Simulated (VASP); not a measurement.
Wanted: the native input for a VASP 6.6.1 run.

* Task: single point
* Functional: PBE
* Dispersion: D3(BJ)
* Potentials or basis: VASP PAW PBE potentials, release 64 (Al, C, H)
* Cutoff: 520 eV
* k mesh: 3 × 3 × 1
* Occupations: gaussian, width 0.1 eV
* Spin: no spin polarisation
* Dipole correction: no
* Further INCAR settings: ALGO = Normal; EDIFF = 1e-06; NBANDS = 36; NELMDL = -8

The structure of Al12H4C lies in POSCAR:

```
Al12H4C
1.0
    5.7275650000      0.0000000000      0.0000000000
    2.8637820000      4.9602170000      0.0000000000
    0.0000000000      0.0000000000     17.6765370000
Al C H
12 1 4
Direct
    0.1666666208      0.1666667003      0.0565721668
    0.6666667081      0.1666667003      0.0565721668
    0.1666666712      0.6666665995      0.0565721668
    0.6666667585      0.6666665995      0.0565721668
   -0.1666980886      0.3333801727      0.1892672190
    0.3333341069      0.3332813867      0.1894016345
   -0.1666806537      0.8332195950      0.1892400078
    0.3334272753      0.8332843099      0.1892842472
    0.0000493187     -0.0000794320      0.3216738663
    0.5001321320      0.0000969716      0.3221767363
    0.0000601969      0.4998761143      0.3221893519
    0.4998834763      0.4997970855      0.3221580109
    0.8972990891      0.0133215946      0.5231748164
    1.0733327519      0.0219024692      0.5024034968
    0.7130519996      0.1930647389      0.5040100332
    0.9019166694     -0.1670400710      0.5004060467
    0.9014741361      0.0053112596      0.5851401776
```

One way to write it, as run:

INCAR

```
SYSTEM = Al12H4C
ALGO = Normal ; EDIFF = 1E-6
ENCUT = 520 ; GGA = PE
GGA_COMPAT = .False. ; ISIF = 2
ISMEAR = 0 ; IVDW = 12
LASPH = .True. ; LCHARG = .False.
LREAL = .False. ; LWAVE = .False.
NBANDS = 36 ; NELM = 120
NELMDL = -8 ; PREC = Accurate
SIGMA = 0.1
```

KPOINTS

```
k-points
0
Gamma
  3 3 1
  0 0 0
```

Potentials or basis: VASP PAW PBE potentials, release 64 (Al, C, H).

Command:

```bash
$ cat potpaw_PBE.64/Al/POTCAR potpaw_PBE.64/C/POTCAR potpaw_PBE.64/H/POTCAR > POTCAR
$ mpirun -np 1 vasp_std > vasp.out
```

It gave:

| Property | Result |
| --- | --- |
| Largest force | 0.014 eV/Å |
| Band gap on the k mesh | zero (bands 22 and 23 overlap by 0.12 eV) |
| Dispersion energy per atom | -0.171 eV |

Caveat: the k points lie up to 0.42 Å⁻¹ apart; there is no dipole correction, which matters where the two faces differ.

Wall time 4.1 min on 1 thread of Intel Xeon 8481C, with other jobs on the host, peak memory 0.7 GiB.
